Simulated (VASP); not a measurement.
# SnSe (Fm-3m) in VASP: further runs

The runs below take SnSe through single point, relaxation of cell and atoms, with LDA.

All numbers are computed with VASP 6.6.1; they aren't measurements. Logs are shortened: lines on timing, memory, paths and dates and some standing lists are left out, and cuts for length are marked.

**1. The cell of the first run**

It takes space group Fm-3m (No. 225, cubic). The conventional cell has a = 5.893 Å, b = 5.893 Å, c = 5.893 Å, α = 90.00°, β = 90.00°, γ = 90.00°. Within 3.9 Å of Sn (site symmetry m-3m) lie 6 Se at 2.95 Å. Se (site symmetry m-3m) has 6 Sn at 2.95 Å within 3.9 Å.

**2. Single point, LDA**

INCAR

```
SYSTEM = SnSe
PREC = Accurate ; ENCUT = 500
EDIFF = 1E-6 ; ISMEAR = 0
SIGMA = 0.02 ; LREAL = .FALSE.
LASPH = .TRUE. ; NELM = 120
ALGO = Normal ; ISIF = 2
LWAVE = .FALSE. ; LCHARG = .FALSE.
GGA = CA ; NBANDS = 17
GGA_COMPAT = .FALSE.
```

KPOINTS

```
Automatic mesh
0
G
  8 8 8
  0 0 0
```

POSCAR

```
SnSe
1.0
    0.0000000000      2.9466477708      2.9466477708
    2.9466477708      0.0000000000      2.9466477708
    2.9466477708      2.9466477708      0.0000000000
Sn Se
1 1
Direct
    0.0000000000      0.0000000000      0.0000000000
    0.5000000000      0.5000000000      0.5000000000
```

Potentials or basis: VASP PAW LDA potentials, release 64 (Sn_d, Se).

Launch:

```bash
> cat potpaw_LDA.64/Sn_d/POTCAR potpaw_LDA.64/Se/POTCAR > POTCAR
> mpirun -np 1 vasp_std > vasp.out
```

OUTCAR:

```text
SYSTEM = SnSe
   PREC = Accurate
   ENCUT = 500
   EDIFF = 1E-6
   ISMEAR = 0
   LREAL = .FALSE.
   LASPH = .TRUE.
   NELM = 120
   ISIF = 2
   GGA = CA

 ion  position               nearest neighbor table
   1  0.000  0.000  0.000-   2 2.95   2 2.95   2 2.95   2 2.95   2 2.95   2 2.95
   2  0.500  0.500  0.500-   1 2.95   1 2.95   1 2.95   1 2.95   1 2.95   1 2.95

  LATTYP: Found a face centered cubic cell.
 ALAT       =     5.8932955416

  Lattice vectors:

 A1 = (   0.0000000000,   2.9466477708,   2.9466477708)
 A2 = (   2.9466477708,   0.0000000000,   2.9466477708)
 A3 = (   2.9466477708,   2.9466477708,   0.0000000000)

Analysis of symmetry for initial positions (statically):
=====================================================================
 Subroutine PRICEL returns:
 Original cell was already a primitive cell.

 Routine SETGRP: Setting up the symmetry group for a
 face centered cubic supercell.

 Subroutine GETGRP returns: Found 48 space group operations
 (whereof 48 operations were pure point group operations)
 out of a pool of 48 trial point group operations.

The static configuration has the point symmetry O_h .

Analysis of symmetry for dynamics (positions and initial velocities):
=====================================================================
 Subroutine PRICEL returns:
 Original cell was already a primitive cell.

 Routine SETGRP: Setting up the symmetry group for a
 face centered cubic supercell.

 Subroutine GETGRP returns: Found 48 space group operations
 (whereof 48 operations were pure point group operations)
 out of a pool of 48 trial point group operations.

The dynamic configuration has the point symmetry O_h .

 Subroutine INISYM returns: Found 48 space group operations
 (whereof 48 operations are pure point group operations),
 and found     1 'primitive' translations

----------------------------------------------------------------------------------------

                                     Primitive cell

  volume of cell :      51.1699

  direct lattice vectors                    reciprocal lattice vectors
     0.000000000  2.946647771  2.946647771    -0.169684346  0.169684346  0.169684346
     2.946647771  0.000000000  2.946647771     0.169684346 -0.169684346  0.169684346
     2.946647771  2.946647771  0.000000000     0.169684346  0.169684346 -0.169684346

  length of vectors
     4.167189241  4.167189241  4.167189241     0.293901909  0.293901909  0.293901909

  position of ions in fractional coordinates (direct lattice)
     0.000000000  0.000000000  0.000000000
     0.500000000  0.500000000  0.500000000

  ion indices of the primitive-cell ions
   primitive index   ion index
                 1           1
                 2           2

----------------------------------------------------------------------------------------

 KPOINTS: Automatic mesh

Automatic generation of k-mesh.
 Grid dimensions read from file:
 generate k-points for:    8    8    8

 Generating k-lattice:

  Cartesian coordinates                     Fractional coordinates (reciprocal lattice)
    -0.021210543  0.021210543  0.021210543     0.125000000  0.000000000  0.000000000
     0.021210543 -0.021210543  0.021210543     0.000000000  0.125000000  0.000000000
     0.021210543  0.021210543 -0.021210543     0.000000000  0.000000000  0.125000000

  Length of vectors
     0.036737739  0.036737739  0.036737739

  Shift w.r.t. Gamma in fractional coordinates (k-lattice)
     0.000000000  0.000000000  0.000000000

 Subroutine IBZKPT returns following result:
 ===========================================

 Found     29 irreducible k-points:

 Following reciprocal coordinates:
            Coordinates               Weight
  0.000000  0.000000  0.000000      1.000000
  0.125000  0.000000  0.000000      8.000000
  0.250000  0.000000  0.000000      8.000000
  0.375000  0.000000  0.000000      8.000000
  0.500000  0.000000  0.000000      4.000000
  0.125000  0.125000  0.000000      6.000000
[... 16 lines left out ...]
  0.500000  0.250000  0.125000     48.000000
 -0.375000  0.250000  0.125000     24.000000
 [... further k-points ...]
   k-points           NKPTS =     29   k-points in BZ     NKDIM =     29   number of bands    NBANDS=     17
   number of dos      NEDOS =    301   number of ions     NIONS =      2
   total plane-waves  NPLWV =  27000
   dimension x,y,z NGX =    30 NGY =   30 NGZ =   30
   dimension x,y,z NGXF=    60 NGYF=   60 NGZF=   60
   ions per type =               1   1
   NGX,Y,Z   is equivalent  to a cutoff of  11.97, 11.97, 11.97 a.u.
   NGXF,Y,Z  is equivalent  to a cutoff of  23.94, 23.94, 23.94 a.u.
 SYSTEM =  SnSe
   PREC   = accura    normal or accurate (medium, high low for compatibility)
   ISTART =      0    job   : 0-new  1-cont  2-samecut
   ICHARG =      2    charge: 1-file 2-atom 10-const
   ISPIN  =      1    spin polarized calculation?
   LNONCOLLINEAR =      F non collinear calculations
   LSORBIT =      F    spin-orbit coupling
   LASPH  =      T    aspherical Exc in radial PAW
   ENCUT  =  500.0 eV  36.75 Ry    6.06 a.u.   7.60  7.60  7.60*2*pi/ulx,y,z
   NELM   =    120;   NELMIN=  2; NELMDL= -5     # of ELM steps
   EDIFF  = 0.1E-05   stopping-criterion for ELM
   LREAL  =      F    real-space projection
   EDIFFG = 0.1E-04   stopping-criterion for IOM
   NSW    =      0    number of steps for IOM
   IBRION =     -1    ionic relax: 0-MD 1-quasi-New 2-CG
   NFREE  =      0    steps in history (QN), initial steepest desc. (CG)
   ISIF   =      2    stress and relaxation
   ISYM   =      2    0-nonsym 1-usesym 2-fastsym
   POTIM  = 0.5000    time-step for ionic-motion
   TEBEG  =    0.0;   TEEND  =   0.0 temperature during run
   PSTRESS=    0.0 pullay stress
   NELECT =      20.0000    total number of electrons
   NUPDOWN=      -1.0000    fix difference up-down
   EMIN   =  10.00;   EMAX   =-10.00  energy-range for DOS
   EFERMI =   0.00;   METHOD = LEGACY
   ISMEAR =     0;   SIGMA  =   0.02  broadening in eV -4-tet -1-fermi 0-gaus
   EFERMI_NEDOS =   21; number of points for ismear=-14 and -15
   IALGO  =     38    algorithm
   IMIX   =      4    mixing-type and parameters
     AMIX     =   0.40;   BMIX     =  1.00
     AMIX_MAG =   1.60;   BMIX_MAG =  1.00
  volume/ion in A,a.u.               =      25.58       172.66
  Fermi-wavevector in a.u.,A,eV,Ry     =   1.196961  2.261928 19.493274  1.432715
  Thomas-Fermi vector in A             =   2.332888
   LORBIT       =      0    0 simple, 1 ext, 2 COOP (PROOUT), +10 PAW based schemes
   GGA     = CA    functional components
   LHFCALC =     F    Hartree Fock is set to
   AEXX    =    0.0000 exact exchange contribution
   IVDW    =     0    specifies the selected vdW correction
   LEPSILON=     F    determine dielectric tensor
   LRPA    =     F    only Hartree local field effects (RPA)
 non-spin polarized calculation
 Gauss-broadening in eV      SIGMA  =   0.02
  energy-cutoff  :      500.00
  volume of cell :       51.17
 maximum number of plane-waves:      1316
   NGX = 15   NGY = 15   NGZ = 15

 number of electron      20.0000013 magnetization

 Free energy of the ion-electron system (eV)
  ---------------------------------------------------
  ext. energy  EPLUGINS =         0.00000000
  ---------------------------------------------------
  free energy    TOTEN  =        -9.50975240 eV

  energy without entropy =       -9.50975240  energy(sigma->0) =       -9.50975240

 E-fermi :   6.2048     XC(G=0): -10.1678

 val. band max:        6.0372592841   @ k =  -0.2500   0.1250   0.0000
 cond. band min:       6.8044570827   @ k =  -0.3750   0.1250   0.0000
 fundamental gap:      0.7671977986
 Fermi energy:         6.2048013830

 k-point     1 :       0.0000    0.0000    0.0000
  band No.  band energies     occupation
      1     -15.3332      2.00000
      2     -15.3332      2.00000
      3     -15.3282      2.00000
      4     -15.3282      2.00000
      5     -15.3282      2.00000
      6      -8.1551      2.00000
[... 9 lines left out ...]
     16      11.9555      0.00000
     17      14.1968      0.00000

 k-point     2 :       0.1250    0.0000    0.0000
  band No.  band energies     occupation
      1     -15.3344      2.00000
      2     -15.3344      2.00000
      3     -15.3277      2.00000
      4     -15.3261      2.00000
      5     -15.3261      2.00000
      6      -8.0316      2.00000
[... 9 lines left out ...]
     16      12.3499      0.00000
     17      15.5356      0.00000

 k-point     3 :       0.2500    0.0000    0.0000
  band No.  band energies     occupation
      1     -15.3381      2.00000
      2     -15.3381      2.00000
      3     -15.3267      2.00000
      4     -15.3202      2.00000
      5     -15.3202      2.00000
      6      -7.6954      2.00000
[... 9 lines left out ...]
     16      13.3533      0.00000
     17      17.8212      0.00000

 k-point     4 :       0.3750    0.0000    0.0000
  band No.  band energies     occupation
      1     -15.3420      2.00000
      2     -15.3420      2.00000
      3     -15.3257      2.00000
      4     -15.3141      2.00000
      5     -15.3141      2.00000
      6      -7.2798      2.00000
[... 9 lines left out ...]
     16      14.8909      0.00000
     17      17.8921      0.00000

 k-point     5 :       0.5000    0.0000    0.0000
  band No.  band energies     occupation
      1     -15.3436      2.00000
      2     -15.3436      2.00000
      3     -15.3253      2.00000
      4     -15.3116      2.00000
      5     -15.3116      2.00000
      6      -7.0703      2.00000
[... 9 lines left out ...]
     16      16.4693      0.00000
     17      16.4881      0.00000

 k-point     6 :       0.1250    0.1250    0.0000
  band No.  band energies     occupation
      1     -15.3373      2.00000
      2     -15.3317      2.00000
      3     -15.3295      2.00000
      4     -15.3248      2.00000
      5     -15.3248      2.00000
      6      -7.9900      2.00000
[... 9 lines left out ...]
     16      13.0826      0.00000
     17      14.6543      0.00000

 k-point     7 :       0.2500    0.1250    0.0000
  band No.  band energies     occupation
      1     -15.3421      2.00000
      2     -15.3328      2.00000
      3     -15.3293      2.00000
      4     -15.3210      2.00000
      5     -15.3194      2.00000
      6      -7.7232      2.00000
[... 9 lines left out ...]
     16      14.0778      0.00000
     17      16.0118      0.00000

 k-point     8 :       0.3750    0.1250    0.0000
  band No.  band energies     occupation
      1     -15.3462      2.00000
      2     -15.3367      2.00000
      3     -15.3268      2.00000
      4     -15.3169      2.00000
      5     -15.3132      2.00000
      6      -7.3260      2.00000
[... 9 lines left out ...]
     16      15.5242      0.00000
     17      17.8152      0.00000
[... 203 lines left out ...]
      1     -15.3694      2.00000
      2     -15.3346      2.00000
      3     -15.3255      2.00000
      4     -15.3070      2.00000
      5     -15.3060      2.00000
      6      -6.7860      2.00000
[... 9 lines left out ...]
     16      17.5927      0.00000
     17      17.9003      0.00000

 k-point    20 :      -0.3750    0.3750    0.0000
  band No.  band energies     occupation
      1     -15.3636      2.00000
      2     -15.3300      2.00000
      3     -15.3286      2.00000
      4     -15.3107      2.00000
      5     -15.3077      2.00000
      6      -6.7343      2.00000
[... 9 lines left out ...]
     16      16.2401      0.00000
     17      18.8133      0.00000

 k-point    21 :       0.5000    0.5000    0.0000
  band No.  band energies     occupation
      1     -15.3744      2.00000
      2     -15.3373      2.00000
      3     -15.3230      2.00000
      4     -15.3045      2.00000
      5     -15.3045      2.00000
      6      -6.7274      2.00000
[... 9 lines left out ...]
     16      18.3274      0.00000
     17      19.0060      0.00000

 k-point    22 :       0.3750    0.2500    0.1250
  band No.  band energies     occupation
      1     -15.3474      2.00000
      2     -15.3333      2.00000
      3     -15.3291      2.00000
      4     -15.3169      2.00000
      5     -15.3152      2.00000
      6      -7.4219      2.00000
[... 9 lines left out ...]
     16      15.7425      0.00000
     17      15.9632      0.00000

 k-point    23 :       0.5000    0.2500    0.1250
  band No.  band energies     occupation
      1     -15.3510      2.00000
      2     -15.3360      2.00000
      3     -15.3255      2.00000
      4     -15.3151      2.00000
      5     -15.3117      2.00000
      6      -7.0641      2.00000
[... 9 lines left out ...]
     16      15.9880      0.00000
     17      17.5378      0.00000

 k-point    24 :      -0.3750    0.2500    0.1250
  band No.  band energies     occupation
      1     -15.3522      2.00000
      2     -15.3375      2.00000
      3     -15.3220      2.00000
      4     -15.3168      2.00000
      5     -15.3097      2.00000
      6      -6.8917      2.00000
[... 9 lines left out ...]
     16      17.1168      0.00000
     17      17.1900      0.00000

 [... further k-points ...]

------------------------ aborting loop because EDIFF is reached ----------------------------------------

  FORCE on cell =-STRESS in cart. coord.  units (eV):
  Direction    XX          YY          ZZ          XY          YZ          ZX
  --------------------------------------------------------------------------------------
  -------------------------------------------------------------------------------------
  Total        0.0388648      0.0388648      0.0388648      0.0000000      0.0000000     -0.0000000
  in kB        1.2168925      1.2168925      1.2168925      0.0000000      0.0000000     -0.0000000
  external PRESSURE =       1.2168925 kB  Pullay stress =       0.0000000 kB

 VOLUME and BASIS-vectors are now :
 -----------------------------------------------------------------------------
  energy-cutoff  :      500.00
  volume of cell :       51.17
      direct lattice vectors                 reciprocal lattice vectors
     0.000000000  2.946647771  2.946647771    -0.169684346  0.169684346  0.169684346
     2.946647771  0.000000000  2.946647771     0.169684346 -0.169684346  0.169684346
     2.946647771  2.946647771  0.000000000     0.169684346  0.169684346 -0.169684346

 POSITION                                       TOTAL-FORCE (eV/Angst)
 -----------------------------------------------------------------------------------
      0.00000      0.00000      0.00000         0.000000      0.000000      0.000000
      2.94665      2.94665      2.94665         0.000000      0.000000      0.000000
 -----------------------------------------------------------------------------------
    total drift:                               -0.000000      0.000000      0.000000

  FREE ENERGIE OF THE ION-ELECTRON SYSTEM (eV)
  ---------------------------------------------------
  free  energy   TOTEN  =        -9.5097523985 eV

  energy  without entropy=       -9.5097523985  energy(sigma->0) =       -9.50975240
```

It took 18 s on 1 thread of Intel Xeon (Emerald Rapids), shared host; peak memory 0.16 GiB.

Results:

| Quantity | Value |
| --- | --- |
| Free energy | -9.5098 eV |
| Pressure | 0.1 GPa |
| Band gap on the k mesh | 0.77 eV (least direct gap 0.92 eV) |

Caveat: semilocal functionals underestimate gaps, and a narrow one can read as zero; spin-orbit coupling is left out, which moves the levels of the heavy elements. A k mesh can miss the band edges.

**3. Relaxation of cell and atoms, LDA**

This run uses another cell than the first one, of 27.27 Å³/atom.

INCAR

```
PREC = Accurate ; ENCUT = 500
EDIFF = 1E-7 ; ISMEAR = 0
SIGMA = 0.02 ; LREAL = F
LASPH = T ; NELM = 120
ALGO = Normal ; ISIF = 3
LWAVE = F ; LCHARG = F
IBRION = 2 ; NSW = 100
EDIFFG = -0.002 ; GGA_COMPAT = F
NELMIN = 4
```

KPOINTS

```
regular mesh
0
Gamma
  8 8 8
```

POSCAR

```
SnSe
1.0
    0.0000000000      3.0100000000      3.0100000000
    3.0100000000      0.0000000000      3.0100000000
    3.0100000000      3.0100000000      0.0000000000
Sn Se
1 1
Direct
    0.0000000000      0.0000000000      0.0000000000
    0.5000000000      0.5000000000      0.5000000000
```

Potentials or basis: VASP PAW LDA potentials, release 64 (Sn_d, Se).

Launch:

```bash
> cat potpaw_LDA.64/Sn_d/POTCAR potpaw_LDA.64/Se/POTCAR > POTCAR
> mpirun -np 1 vasp_std > vasp.out
```

It took 40 s on 1 thread of Intel Xeon 8481C, shared host; peak memory 0.17 GiB.

The run converged. Its results:

| Item | Value |
| --- | --- |
| Free energy | -9.5105 eV |
| Relaxed volume | 25.63 Å³/atom |
| Relaxed cell | a = 4.169 Å, b = 4.169 Å, c = 4.169 Å, α = 60.00°, β = 60.00°, γ = 60.00° |
| Space group after relaxing (to 0.1 Å) | Fm-3m (No. 225) |
| Energy gained by relaxing | 17.8 meV/atom |
| Ionic steps | 3 |
| Pressure after relaxing | 0.0 GPa |
| Band gap on the k mesh | 0.77 eV (least direct gap 0.91 eV) |

The path:
| step | energy change (eV) | largest force (eV/Å) | pressure (GPa) | volume (Å³) |
| --- | --- | --- | --- | --- |
| 1 | 0.0000 | 0.0000 | -3.29 | 54.54 |
| 2 | -0.0317 | 0.0000 | 1.27 | 50.24 |
| 3 | -0.0356 | 0.0000 | 0.00 | 51.25 |

Final structure:
```
Sn Se
1.0
     0.00000    2.94822    2.94822
     2.94822    0.00000    2.94822
     2.94822    2.94822    0.00000
Sn Se
1 1
Direct
  0.00000 0.00000 0.00000
  0.50000 0.50000 0.50000
```

Levels at points of the mesh, in eV from the valence-band top:
| k point | band 7 | band 8 | band 9 | band 10 | band 11 | band 12 | band 13 | band 14 |
| --- | --- | --- | --- | --- | --- | --- | --- | --- |
| (0.00, 0.00, 0.00) | -4.84 | -2.22 | -2.22 | -2.22 | 4.58 | 4.58 | 4.58 | 5.92 |
| (0.50, 0.00, 0.00) | -8.31 | -1.94 | -1.94 | -0.01 | 0.90 | 1.28 | 1.28 | 8.46 |
| (0.50, 0.50, 0.00) | -5.99 | -5.78 | -3.80 | -3.80 | 2.91 | 5.74 | 5.74 | 6.41 |

Caveat: semilocal functionals underestimate gaps, and a narrow one can read as zero; spin-orbit coupling is left out, which moves the levels of the heavy elements. A k mesh can miss the band edges.
